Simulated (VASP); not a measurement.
Input of a VASP 6.6.1 run:

File INCAR:

```
SYSTEM = BP
PREC = Accurate ; ENCUT = 520
EDIFF = 1E-6 ; ISMEAR = 0
SIGMA = 0.01 ; LREAL = .False.
LASPH = .True. ; NELM = 80
ALGO = Normal ; ISIF = 2
LWAVE = .False. ; LCHARG = .False.
GGA = PE ; NBANDS = 11
```

The input KPOINTS:

```
Automatic mesh
0
Gamma
  6 6 6
  0 0 0
```

Contents of POSCAR:

```
BP
1.0
    0.0756105226      2.3439262006      2.3439262006
    2.3439262006      0.0756105226      2.3439262006
    2.3439262006      2.3439262006      0.0756105226
B P
1 1
Direct
    0.0007084724      0.0007084724      0.0007084724
    0.2492915276      0.2492915276      0.2492915276
```

Potentials or basis: VASP PAW PBE potentials, release 64 (B, P).

Command:

```console
$ cat potpaw_PBE.64/B/POTCAR potpaw_PBE.64/P/POTCAR > POTCAR
$ mpirun -np 1 vasp_std > vasp.out
```

Predict the band gap on the k mesh.

1.13 eV, indirect (least direct gap 2.55 eV).

Predict the largest force.

0.024 eV/Å.

Estimate the pressure.

-5.9 GPa.

Forces in eV/Å, atoms in the order of the input:
```
B    0.014  0.014  0.014
P   -0.014 -0.014 -0.014
```

Caveat: the cell differs from its parent crystal (strain along [111] +5.0%). A k mesh can miss the band edges.

Run time: the PBE single point behind this (2 atoms in its input) took 5.6 s on one MPI rank of Intel Xeon 6975P-C (Granite Rapids). The host was shared, so the time is rough.
